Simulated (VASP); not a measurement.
# MgS (Imm2) in VASP: single point with PBEsol

Aim: the single point of MgS with PBEsol.

All numbers are computed with VASP 6.6.1; they aren't measurements. Logs are shortened: lines on timing, memory, paths and dates and some standing lists are left out, and cuts for length are marked.

### Step 1. The cell of the first run

It takes space group Imm2 (No. 44, orthorhombic). Conventional cell: a = 3.842 Å, b = 4.124 Å, c = 5.433 Å, α = 90.00°, β = 90.00°, γ = 90.00°. Within 3.1 Å of Mg (site symmetry mm2) lie 4 S at 2.35 to 2.47 Å. Within 3.1 Å of S (site symmetry mm2) lie 4 Mg at 2.35 to 2.47 Å.

### Step 2. Single point, PBEsol

INCAR reads:

```
PREC = Accurate
ENCUT = 600
EDIFF = 1E-6
ISMEAR = 0
SIGMA = 0.02
LREAL = False
LASPH = True
NELM = 120
ALGO = Normal
ISIF = 2
LWAVE = False
LCHARG = True
GGA = PS
LELF = True
LVHAR = True
NBANDS = 16
GGA_COMPAT = False
```

KPOINTS reads:

```
regular mesh
0
Gamma
  6 4 6
```

POSCAR reads:

```
MgS
1.0
    3.8420338394      0.0000000000      0.0000000000
    0.0000000000      5.4334563482      0.0000000000
    0.0000000000      0.0000000000      4.1240627720
Mg S
2 2
Direct
    0.0000000000      0.0000000000      0.0000000000
    0.5000000000      0.5000000000      0.4999970000
    0.5000000000      0.2500000000      0.0000000000
    0.0000000000      0.7500000000      0.4999970000
```

Potentials or basis: VASP PAW PBE potentials, release 64 (Mg, S).

Run with:

```bash
$ cat potpaw_PBE.64/Mg/POTCAR potpaw_PBE.64/S/POTCAR > POTCAR
$ mpirun -np 1 vasp_std > vasp.out
```

OUTCAR:

```text
PREC = Accurate
   ENCUT = 600
   EDIFF = 1E-6
   ISMEAR = 0
   LREAL = False
   LASPH = True
   NELM = 120
   ISIF = 2
   GGA = PS

 ion  position               nearest neighbor table
   1  0.000  0.000  0.000-   3 2.35   3 2.35   4 2.47   4 2.47
   2  0.500  0.500  0.500-   4 2.35   4 2.35   3 2.47   3 2.47
   3  0.500  0.250  0.000-   1 2.35   1 2.35   2 2.47   2 2.47
   4  0.000  0.750  0.500-   2 2.35   2 2.35   1 2.47   1 2.47

  LATTYP: Found a simple orthorhombic cell.
 ALAT       =     3.8420338394
 B/A-ratio  =     1.0734061553
 C/A-ratio  =     1.4142135586

  Lattice vectors:

 A1 = (  -3.8420338394,   0.0000000000,   0.0000000000)
 A2 = (   0.0000000000,   0.0000000000,   4.1240627720)
 A3 = (   0.0000000000,   5.4334563482,   0.0000000000)

Analysis of symmetry for initial positions (statically):
=====================================================================
 Subroutine PRICEL returns following result:

  LATTYP: Found a body centered orthorhombic cell.
 ALAT       =     3.8420338395
 B/A-ratio  =     1.0734061553
 C/A-ratio  =     1.4142135585

  Lattice vectors:

 A1 = (   1.9210169197,   2.7167281741,   2.0620190138)
 A2 = (  -1.9210169197,   2.7167281741,  -2.0620190138)
 A3 = (  -1.9210169197,  -2.7167281741,   2.0620437582)

   2 primitive cells build up your supercell.

 Routine SETGRP: Setting up the symmetry group for a
 simple orthorhombic supercell.

 Subroutine GETGRP returns: Found  4 space group operations
 (whereof  4 operations were pure point group operations)
 out of a pool of  8 trial point group operations.

The static configuration has the point symmetry C_2v.

Analysis of symmetry for dynamics (positions and initial velocities):
=====================================================================
 Subroutine PRICEL returns following result:

  LATTYP: Found a body centered orthorhombic cell.
 ALAT       =     3.8420338395
 B/A-ratio  =     1.0734061553
 C/A-ratio  =     1.4142135585

  Lattice vectors:

 A1 = (   1.9210169197,   2.7167281741,   2.0620190138)
 A2 = (  -1.9210169197,   2.7167281741,  -2.0620190138)
 A3 = (  -1.9210169197,  -2.7167281741,   2.0620437582)

   2 primitive cells build up your supercell.

 Routine SETGRP: Setting up the symmetry group for a
 simple orthorhombic supercell.

 Subroutine GETGRP returns: Found  4 space group operations
 (whereof  4 operations were pure point group operations)
 out of a pool of  8 trial point group operations.

The dynamic configuration has the point symmetry C_2v.

 Subroutine INISYM returns: Found  4 space group operations
 (whereof  4 operations are pure point group operations),
 and found     2 'primitive' translations

----------------------------------------------------------------------------------------

                                     Primitive cell

  volume of cell :      43.0460

  direct lattice vectors                    reciprocal lattice vectors
     1.921016920  2.716728174  2.062019014     0.000001562  0.184044913  0.242479335
    -1.921016920  2.716728174 -2.062019014    -0.260278811  0.184044913  0.000000000
    -1.921016920 -2.716728174  2.062043758    -0.260277249  0.000000000  0.242479335

  length of vectors
     3.914439984  3.914439984  3.914453019     0.304415437  0.318775139  0.355725280

  position of ions in fractional coordinates (direct lattice)
     0.000000000  0.000000000  0.000000000
     0.249997000  0.750000000  0.499997000

  ion indices of the primitive-cell ions
   primitive index   ion index
                 1           1
                 2           4

----------------------------------------------------------------------------------------

 KPOINTS: regular mesh

Automatic generation of k-mesh.
 Grid dimensions read from file:
 generate k-points for:    6    4    6

 Generating k-lattice:

  Cartesian coordinates                     Fractional coordinates (reciprocal lattice)
     0.043379802  0.000000000  0.000000000     0.166666667  0.000000000  0.000000000
     0.000000000  0.046011228  0.000000000     0.000000000  0.250000000  0.000000000
     0.000000000  0.000000000  0.040413223     0.000000000  0.000000000  0.166666667

  Length of vectors
     0.043379802  0.046011228  0.040413223

  Shift w.r.t. Gamma in fractional coordinates (k-lattice)
     0.000000000  0.000000000  0.000000000

 Subroutine IBZKPT returns following result:
 ===========================================

 Found     48 irreducible k-points:

 Following reciprocal coordinates:
            Coordinates               Weight
  0.000000  0.000000  0.000000      1.000000
  0.166667  0.000000  0.000000      2.000000
  0.333333  0.000000  0.000000      2.000000
  0.500000  0.000000  0.000000      1.000000
  0.000000  0.250000  0.000000      2.000000
  0.166667  0.250000  0.000000      4.000000
[... 16 lines left out ...]
  0.333333  0.500000  0.166667      4.000000
  0.500000  0.500000  0.166667      2.000000
 [... further k-points ...]
   k-points           NKPTS =     48   k-points in BZ     NKDIM =     48   number of bands    NBANDS=     16
   number of dos      NEDOS =    301   number of ions     NIONS =      4
   total plane-waves  NPLWV =  55296
   dimension x,y,z NGX =    32 NGY =   48 NGZ =   36
   dimension x,y,z NGXF=    64 NGYF=   96 NGZF=   72
   ions per type =               2   2
   NGX,Y,Z   is equivalent  to a cutoff of  13.85, 14.69, 14.51 a.u.
   NGXF,Y,Z  is equivalent  to a cutoff of  27.69, 29.37, 29.02 a.u.
 SYSTEM =  unknown system
   PREC   = accura    normal or accurate (medium, high low for compatibility)
   ISTART =      0    job   : 0-new  1-cont  2-samecut
   ICHARG =      2    charge: 1-file 2-atom 10-const
   ISPIN  =      1    spin polarized calculation?
   LNONCOLLINEAR =      F non collinear calculations
   LSORBIT =      F    spin-orbit coupling
   LASPH  =      T    aspherical Exc in radial PAW
   ENCUT  =  600.0 eV  44.10 Ry    6.64 a.u.   7.67 10.85  8.24*2*pi/ulx,y,z
   NELM   =    120;   NELMIN=  2; NELMDL= -5     # of ELM steps
   EDIFF  = 0.1E-05   stopping-criterion for ELM
   LREAL  =      F    real-space projection
   EDIFFG = 0.1E-04   stopping-criterion for IOM
   NSW    =      0    number of steps for IOM
   IBRION =     -1    ionic relax: 0-MD 1-quasi-New 2-CG
   NFREE  =      0    steps in history (QN), initial steepest desc. (CG)
   ISIF   =      2    stress and relaxation
   ISYM   =      2    0-nonsym 1-usesym 2-fastsym
   POTIM  = 0.5000    time-step for ionic-motion
   TEBEG  =    0.0;   TEEND  =   0.0 temperature during run
   PSTRESS=    0.0 pullay stress
   NELECT =      16.0000    total number of electrons
   NUPDOWN=      -1.0000    fix difference up-down
   EMIN   =  10.00;   EMAX   =-10.00  energy-range for DOS
   EFERMI =   0.00;   METHOD = LEGACY
   ISMEAR =     0;   SIGMA  =   0.02  broadening in eV -4-tet -1-fermi 0-gaus
   EFERMI_NEDOS =   21; number of points for ismear=-14 and -15
   IALGO  =     38    algorithm
   IMIX   =      4    mixing-type and parameters
     AMIX     =   0.40;   BMIX     =  1.00
     AMIX_MAG =   1.60;   BMIX_MAG =  1.00
  volume/ion in A,a.u.               =      21.52       145.24
  Fermi-wavevector in a.u.,A,eV,Ry     =   0.934245  1.765466 11.875342  0.872813
  Thomas-Fermi vector in A             =   2.061029
   LORBIT       =      0    0 simple, 1 ext, 2 COOP (PROOUT), +10 PAW based schemes
   GGA     = PS    functional components
   LHFCALC =     F    Hartree Fock is set to
   AEXX    =    0.0000 exact exchange contribution
   IVDW    =     0    specifies the selected vdW correction
   LEPSILON=     F    determine dielectric tensor
   LRPA    =     F    only Hartree local field effects (RPA)
 non-spin polarized calculation
 Gauss-broadening in eV      SIGMA  =   0.02
  energy-cutoff  :      600.00
  volume of cell :       86.09
 maximum number of plane-waves:      2891
 NGX is ok and might be reduce to    32

 number of electron      15.9999998 magnetization

 Free energy of the ion-electron system (eV)
  ---------------------------------------------------
  ext. energy  EPLUGINS =         0.00000000
  ---------------------------------------------------
  free energy    TOTEN  =       -17.71392169 eV

  energy without entropy =      -17.71392169  energy(sigma->0) =      -17.71392169

 E-fermi :   1.5271     XC(G=0):  -8.7812

 val. band max:        1.4314663540   @ k =   0.0000   0.0000   0.0000
 cond. band min:       4.8497656830   @ k =   0.0000   0.0000   0.0000
 fundamental gap:      3.4182993290
 Fermi energy:         1.5271261519

 k-point     1 :       0.0000    0.0000    0.0000
  band No.  band energies     occupation
      1     -10.1119      2.00000
      2      -9.0474      2.00000
      3      -1.5474      2.00000
      4      -0.1175      2.00000
      5       0.3686      2.00000
      6       1.2223      2.00000
[... 8 lines left out ...]
     15      11.9770      0.00000
     16      12.5378      0.00000

 k-point     2 :       0.1667    0.0000    0.0000
  band No.  band energies     occupation
      1      -9.9849      2.00000
      2      -9.0369      2.00000
      3      -1.3674      2.00000
      4      -0.2340      2.00000
      5       0.0128      2.00000
      6       0.6188      2.00000
[... 8 lines left out ...]
     15      10.8925      0.00000
     16      12.0804      0.00000

 k-point     3 :       0.3333    0.0000    0.0000
  band No.  band energies     occupation
      1      -9.6583      2.00000
      2      -9.0769      2.00000
      3      -1.1771      2.00000
      4      -0.7340      2.00000
      5      -0.5972      2.00000
      6       0.3583      2.00000
[... 8 lines left out ...]
     15      10.1380      0.00000
     16      10.5238      0.00000
[... 362 lines left out ...]
 k-point    23 :       0.3333    0.5000    0.1667
  band No.  band energies     occupation
      1      -9.3151      2.00000
      2      -9.3151      2.00000
      3      -1.5120      2.00000
      4      -1.5120      2.00000
      5       0.0963      2.00000
      6       0.0964      2.00000
[... 8 lines left out ...]
     15      10.1117      0.00000
     16      10.1117      0.00000

 k-point    24 :       0.5000    0.5000    0.1667
  band No.  band energies     occupation
      1      -9.2219      2.00000
      2      -9.2219      2.00000
      3      -1.8483      2.00000
      4      -1.8483      2.00000
      5       0.3425      2.00000
      6       0.3425      2.00000
[... 8 lines left out ...]
     15      10.3975      0.00000
     16      10.3975      0.00000

 [... further k-points ...]

------------------------ aborting loop because EDIFF is reached ----------------------------------------

  FORCE on cell =-STRESS in cart. coord.  units (eV):
  Direction    XX          YY          ZZ          XY          YZ          ZX
  --------------------------------------------------------------------------------------
  -------------------------------------------------------------------------------------
  Total        4.0022238      1.9017723     -0.6543012      0.0000000      0.0000000      0.0000000
  in kB       74.4816546     35.3921109    -12.1765897      0.0000000      0.0000000      0.0000000
  external PRESSURE =      32.5657252 kB  Pullay stress =       0.0000000 kB

 VOLUME and BASIS-vectors are now :
 -----------------------------------------------------------------------------
  energy-cutoff  :      600.00
  volume of cell :       86.09
      direct lattice vectors                 reciprocal lattice vectors
     3.842033839  0.000000000  0.000000000     0.260278811  0.000000000  0.000000000
     0.000000000  5.433456348  0.000000000     0.000000000  0.184044913  0.000000000
     0.000000000  0.000000000  4.124062772     0.000000000  0.000000000  0.242479335

 POSITION                                       TOTAL-FORCE (eV/Angst)
 -----------------------------------------------------------------------------------
      0.00000      0.00000      0.00000        -0.000000     -0.558846      0.000000
      1.92102      2.71673      2.06202        -0.000000     -0.558846      0.000000
      1.92102      1.35836      0.00000         0.000000      0.558846      0.000000
      0.00000      4.07509      2.06202         0.000000      0.558846     -0.000000
 -----------------------------------------------------------------------------------
    total drift:                                0.000000     -0.000152      0.007075

  FREE ENERGIE OF THE ION-ELECTRON SYSTEM (eV)
  ---------------------------------------------------
  free  energy   TOTEN  =       -17.7139216928 eV

  energy  without entropy=      -17.7139216928  energy(sigma->0) =      -17.71392169
```

Run time: 2 min. Hardware: 1 thread of Intel Xeon 8481C, shared host; peak memory 0.26 GiB.

Results:

* Free energy: -17.7139 eV
* Pressure: 3.3 GPa
* Largest force: 0.559 eV/Å
* Band gap on the k mesh: 3.42 eV

Forces on the atoms (eV/Å):
```
Mg   0.000 -0.559  0.000
Mg   0.000 -0.559  0.000
S    0.000  0.559  0.000
S    0.000  0.559  0.000
```

Levels at points of the mesh, in eV from the valence-band top:
| k point | band 4 | band 5 | band 6 | band 7 | band 8 | band 9 | band 10 | band 11 | band 12 | band 13 |
| --- | --- | --- | --- | --- | --- | --- | --- | --- | --- | --- |
| (0.00, 0.00, 0.00) | -1.55 | -1.06 | -0.21 | -0.05 | 0.00 | 3.42 | 3.46 | 5.44 | 7.44 | 8.00 |
| (0.50, 0.00, 0.00) | -2.71 | -1.46 | -1.46 | -0.65 | -0.65 | 6.01 | 6.01 | 6.67 | 6.67 | 8.14 |
| (0.00, 0.50, 0.00) | -1.90 | -0.96 | -0.96 | -0.58 | -0.58 | 5.07 | 5.07 | 6.46 | 6.46 | 8.67 |
| (0.50, 0.50, 0.00) | -3.43 | -0.62 | -0.62 | -0.42 | -0.42 | 4.90 | 4.90 | 6.94 | 6.94 | 7.84 |
| (0.00, 0.00, 0.50) | -2.59 | -1.59 | -1.59 | -0.42 | -0.42 | 6.29 | 6.29 | 6.92 | 6.92 | 8.21 |
| (0.50, 0.00, 0.50) | -3.15 | -1.15 | -1.15 | -1.12 | -1.12 | 3.61 | 3.61 | 5.62 | 5.62 | 11.02 |
| (0.00, 0.50, 0.50) | -3.48 | -0.39 | -0.39 | -0.28 | -0.28 | 5.26 | 5.26 | 7.61 | 7.61 | 7.80 |
| (0.50, 0.50, 0.50) | -2.57 | -2.05 | -2.05 | -1.54 | -1.54 | 5.49 | 5.49 | 8.10 | 8.10 | 8.26 |

Caveat: the stress differs along the axes, from -1 to 7 GPa; the PAW data sets were made with another functional, which shifts forces and pressure a little.
